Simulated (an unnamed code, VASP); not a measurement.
**NaRu in VASP and in the unnamed code**

The input INCAR:

```
PREC = Accurate
ENCUT = 600
EDIFF = 1E-6
ISMEAR = 0
SIGMA = 0.1
LREAL = F
LASPH = T
NELM = 60
ALGO = Fast
ISIF = 3
LWAVE = F
LCHARG = F
GGA = PE
IBRION = 2
NSW = 100
EDIFFG = -0.01
```

File KPOINTS:

```
regular mesh
0
Gamma
  16 16 16
```

Contents of POSCAR:

```
NaRu
1.0
    0.0000000000      3.0670981076      3.0670981076
    3.0670981076      0.0000000000      3.0670981076
    3.0670981076      3.0670981076      0.0000000000
Na Ru
1 1
Direct
    0.0000000000      0.0000000000      0.0000000000
    0.2500000000      0.2500000000      0.2500000000
```

Input for the unnamed code:

```yaml
crystal:
  lattice:
    - [0.0, 3.0670981076, 3.0670981076]
    - [3.0670981076, 0.0, 3.0670981076]
    - [3.0670981076, 3.0670981076, 0.0]
  atoms:
    - { symbol: Na, position: [0.0, 0.0, 0.0] }
    - { symbol: Ru, position: [0.25, 0.25, 0.25] }
basis:
  ecutwfc: 420
kpoints:
  mp_grid: { grid: [16, 16, 16] }
hamiltonian:
  xc: pbe
scf:
  occupations: { method: gaussian, width: 0.1 }
output:
  forces: true
  stress: true
  eigenvalues: true
  write_density: true
  write_potential: true
  elf: true
  volumetric_format: npy
relax:
  adjacent_minimum: "off"
  f_tol: 0.01
  max_steps: 80
  cell: { stress_tol: 0.05 }
```

Alike in both runs: task relaxation of cell and atoms; functional PBE; k mesh 16 × 16 × 16; occupations gaussian, width 0.1 eV; no spin polarisation.

|  | VASP | unnamed code |
| --- | --- | --- |
| version | VASP 6.6.1 | unnamed code |
| potentials or method | VASP PAW PBE potentials, release 64 (Na_pv, Ru_pv) | scalar-relativistic, plane waves, PAW |
| plane-wave cutoff (eV) | 600 | 420 |
| valence electrons in the cell | 21 | 25 |

|  | VASP | unnamed code | unnamed code less VASP |
| --- | --- | --- | --- |
| gap on the k mesh at the Fermi level, each at its own relaxed structure (eV) | none | none | - |
| relaxed volume (Å³/atom) | 28.90 | 28.85 | -0.052 |
| relaxed length of the cell vector where the two differ most in proportion (Å) | 4.340 | 4.338 | -0.0026 |

A gap of «none» marks a metal or a gap that the smearing closes. VASP's potentials hold 21 valence electrons a cell and the unnamed code's 25, so a difference there can come from the potentials and not from the codes.

Time and hardware:

|  | VASP | unnamed code |
| --- | --- | --- |
| wall time | not given | 21 s |
| run on | 1 core | 1 thread |
| processor | Intel Xeon 6975P-C (Granite Rapids) | Intel Xeon Platinum 8488C (Sapphire Rapids) |
| launch command | `mpirun -np 1 vasp_std > vasp.out` | `dft run input.yaml --threads 1 --pin off --max-ram 2560MiB --backend cpu --events-out ev --progress --plain --runs-dir out` |

Each run was timed once on a shared host, so it is rough. The unnamed code's time covers its whole relaxation, of 2 steps. The unnamed code was a development build.
